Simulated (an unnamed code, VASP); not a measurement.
**P: VASP beside the unnamed code**

```
P
1.0
    -3.31043    0.00000    0.00000
     0.00000    0.00000   -4.55777
     0.00000  -11.53544    0.00000
P
8
Direct
  0.00000 0.08628 0.82578
  0.50000 0.08628 0.33661
  0.00000 0.41372 0.33661
  0.50000 0.41372 0.82578
  0.00000 0.91372 0.64171
  0.50000 0.91372 0.15255
  0.00000 0.58628 0.15255
  0.50000 0.58628 0.64171
```

Alike in both runs: task single point; functional PBE; k mesh 10 × 7 × 3; occupations gaussian, width 0.03 eV; no spin polarisation.

```csv
,VASP,unnamed code
version,VASP 6.6.1,unnamed code
potentials or method,"VASP PAW PBE potentials, release 64 (P)","scalar-relativistic, plane waves, PAW"
plane-wave cutoff (eV),520,420
valence electrons in the cell,40,40
```

The unnamed code gave:

| Item | Value |
| --- | --- |
| gap on the k mesh at the Fermi level (eV) | 0.17 |
| least direct gap on the mesh (eV) | 0.17 |
| pressure (GPa) | 0.0 |
| traceless stress, the component that is largest in VASP (GPa) | -0.17 |
| rms of the force components (eV/Å) | 0.008 |

Problem. Which values does VASP return?

Solution. gap on the k mesh at the Fermi level (eV): 0.19; least direct gap on the mesh (eV): 0.19; pressure (GPa): -0.3; traceless stress, the component that is largest in VASP (GPa): -0.16; rms of the force components (eV/Å): 0.035.

Atom by atom the forces differ by 0.029 eV/Å (rms over components).

Run times:

|  | VASP | unnamed code |
| --- | --- | --- |
| wall time | not given | 11 s |
| run on | 1 core | 2 threads |
| processor | Intel Xeon Platinum 8488C (Sapphire Rapids) | Intel Xeon Platinum 8259CL (Skylake/Cascade Lake) |
| launch command | `mpirun -np 1 vasp_std > vasp.out` | `dft run input.yaml --threads 2 --pin off --max-ram 5120MiB --backend cpu --events-out ev --progress --plain --runs-dir out` |

Each run was timed once on a host shared with other jobs, which can slow it. A time includes anything else that the run computed. The unnamed code was a development build.
